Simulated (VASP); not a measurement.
TiC: single point with PBEsol

The system is TiC.

```
Ti C
1.0
     4.29337    0.00000    0.00000
     0.00000   -4.29337    0.00000
     0.00000    0.00000   -4.29337
Ti C
4 4
Direct
  0.98446 0.00000 0.00000
  0.50000 0.50000 0.00000
  0.50000 0.00000 0.50000
  0.00000 0.50000 0.50000
  0.50000 0.00000 0.00000
  0.00000 0.50000 0.00000
  0.00000 0.00000 0.50000
  0.50000 0.50000 0.50000
```

This cell differs from its parent crystal: atom 1 (Ti) moved -0.067 Å along Cartesian [1 0 0].

- Program: VASP 6.6.1
- Task: single point
- Functional: PBEsol
- Potentials or basis: VASP PAW PBE potentials, release 64 (Ti_sv, C)
- Cutoff: 520 eV
- k mesh: 14 × 14 × 14
- Occupations: gaussian, width 0.15 eV
- Spin: no spin polarisation
- Dipole correction: no
- Further INCAR settings: ALGO = Normal; EDIFF = 1e-06; NBANDS = 42

| Quantity | Value |
| --- | --- |
| Pressure | 0.4 GPa |
| Largest force | 1.114 eV/Å |
| Band gap on the k mesh | zero (bands 32 and 33 overlap by 0.72 eV) |

Forces on the atoms (eV/Å):
```
Ti   1.114  0.000  0.000
Ti  -0.228  0.000  0.000
Ti  -0.228  0.000  0.000
Ti   0.036  0.000  0.000
C   -0.266  0.000  0.000
C   -0.160  0.000  0.000
C   -0.160  0.000  0.000
C   -0.108  0.000  0.000
```

Stress tensor (GPa, compression positive):
```
0.60 0.00 0.00
0.00 0.29 0.00
0.00 0.00 0.29
```

Levels at points of the mesh, in eV from the Fermi level:
| k point | band 29 | band 30 | band 31 | band 32 | band 33 | band 34 | band 35 | band 36 |
| --- | --- | --- | --- | --- | --- | --- | --- | --- |
| (0.00, 0.00, 0.00) | 0.00 | 0.01 | 0.01 | 0.01 | 0.69 | 0.71 | 0.71 | 1.60 |
| (0.50, 0.00, 0.00) | -0.74 | -0.61 | -0.43 | -0.43 | -0.39 | -0.39 | 2.26 | 2.34 |
| (0.00, 0.50, 0.00) | -0.79 | -0.68 | -0.41 | -0.39 | -0.39 | -0.30 | 2.30 | 2.30 |
| (0.50, 0.50, 0.00) | -2.64 | -2.62 | -2.62 | -2.58 | 2.10 | 2.22 | 2.22 | 2.32 |
| (0.00, 0.50, 0.50) | -2.61 | -2.61 | -2.61 | -2.61 | 2.21 | 2.21 | 2.22 | 2.22 |
| (0.50, 0.50, 0.50) | -2.97 | -2.97 | -2.96 | -2.96 | 3.03 | 3.03 | 3.03 | 3.03 |

It took 21 min on 1 thread of Intel Xeon 8259CL, on a shared host, peak memory 0.72 GiB.

Caveat: the cell differs from its parent crystal (atom 1 (Ti) moved -0.067 Å along Cartesian [1 0 0]); the PAW data sets were made with another functional, which shifts forces and pressure a little.
